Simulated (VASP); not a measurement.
A run of VASP 6.6.1 is set up as follows.

File INCAR:

```
PREC = Accurate ; ENCUT = 600
EDIFF = 1E-6 ; ISMEAR = 0
SIGMA = 0.01 ; LREAL = False
LASPH = True ; NELM = 120
ALGO = Normal ; ISIF = 2
LWAVE = False ; LCHARG = True
GGA = PE ; LELF = True
LVHAR = True ; NBANDS = 15
GGA_COMPAT = False
```

KPOINTS

```
regular mesh
0
Gamma
  4 4 4
```

The input POSCAR:

```
YN
1.0
    0.0000000000      2.6337218746      2.6337218746
    2.6337218746      0.0000000000      2.6337218746
    2.6337218746      2.6337218746      0.0000000000
Y N
1 1
Direct
    0.0000000000      0.0000000000      0.0000000000
    0.2500000000      0.2500000000      0.2500000000
```

Potentials or basis: VASP PAW PBE potentials, release 64 (Y_sv, N).

Command:

```console
$ cat potpaw_PBE.64/Y_sv/POTCAR potpaw_PBE.64/N/POTCAR > POTCAR
$ mpirun -np 1 vasp_std > vasp.out
```

Question: Predict the pressure.

Answer: 0.3 GPa.

Question: What does it give for the band gap on the k mesh?

Answer: 2.06 eV, indirect (least direct gap 2.22 eV).

Caveat: the k points lie up to 0.52 Å⁻¹ apart. A k mesh can miss the band edges.

Time and hardware: the PBE single point behind this (2 atoms in its input) took 17 s (wall time) on one MPI rank of Intel Xeon 8259CL. The host was shared, so the time is rough.
